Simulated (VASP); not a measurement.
Here is a VASP 6.6.1 calculation.

INCAR

```
SYSTEM = Hf3N4
PREC = Accurate ; ENCUT = 600
EDIFF = 1E-6 ; ISMEAR = -1
SIGMA = 0.02 ; LREAL = .FALSE.
LASPH = .TRUE. ; NELM = 120
ALGO = Normal ; ISIF = 2
LWAVE = .FALSE. ; LCHARG = .TRUE.
GGA = PE ; LELF = .TRUE.
LVHAR = .TRUE. ; NBANDS = 63
GGA_COMPAT = .FALSE.
```

File KPOINTS:

```
Automatic mesh
0
G
  6 6 6
  0 0 0
```

The input POSCAR:

```
Hf3N4
1.0
    0.0000000000      4.5084941700      4.5084941700
    4.5084941700      0.0000000000      4.5084941700
    4.5084941700      4.5084941700      0.0000000000
Hf N
6 8
Direct
    0.1250000000      0.1250000000      0.6250000000
    0.1250000000      0.1250000000      0.1250000000
    0.7500000000      0.7500000000      0.7500000000
    0.1250000000      0.6250000000      0.1250000000
    0.5000000000      0.5000000000      0.5000000000
    0.6250000000      0.1250000000      0.1250000000
    0.3674494174      0.3674494174      0.8976517479
    0.3674494174      0.8976517479      0.3674494174
    0.8976517479      0.3674494174      0.3674494174
    0.3674494174      0.3674494174      0.3674494174
    0.8825505826      0.8825505826      0.8825505826
    0.3523482521      0.8825505826      0.8825505826
    0.8825505826      0.8825505826      0.3523482521
    0.8825505826      0.3523482521      0.8825505826
```

Potentials or basis: VASP PAW PBE potentials, release 64 (Hf_pv, N).

The run is started by

```console
$ cat potpaw_PBE.64/Hf_pv/POTCAR potpaw_PBE.64/N/POTCAR > POTCAR
$ mpirun -np 1 vasp_std > vasp.out
```

Task: Predict the pressure.

Result: 3.5 GPa.

Task: Estimate the band gap on the k mesh.

Result: 0.90 eV (least direct gap 1.07 eV).

Task: What does it give for the largest force?

Result: 0.093 eV/Å.

Forces in eV/Å, atoms in the order of the input:
```
Hf   0.000  0.000  0.000
Hf   0.000  0.000  0.000
Hf   0.000  0.000  0.000
Hf   0.000  0.000  0.000
Hf   0.000  0.000  0.000
Hf   0.000  0.000  0.000
N    0.054  0.054 -0.054
N    0.054 -0.054  0.054
N   -0.054  0.054  0.054
N   -0.054 -0.054 -0.054
N    0.054  0.054  0.054
N    0.054 -0.054 -0.054
N   -0.054 -0.054  0.054
N   -0.054  0.054 -0.054
```

Caveat: the cell stands under pressure; spin-orbit coupling is left out, which moves the levels of the heavy elements. A k mesh can miss the band edges.

The PBE single point behind this (14 atoms in its input) needed 6.9 min of wall time on one MPI rank of virtual AMD Turin. The host was shared with other jobs, which can slow a run.
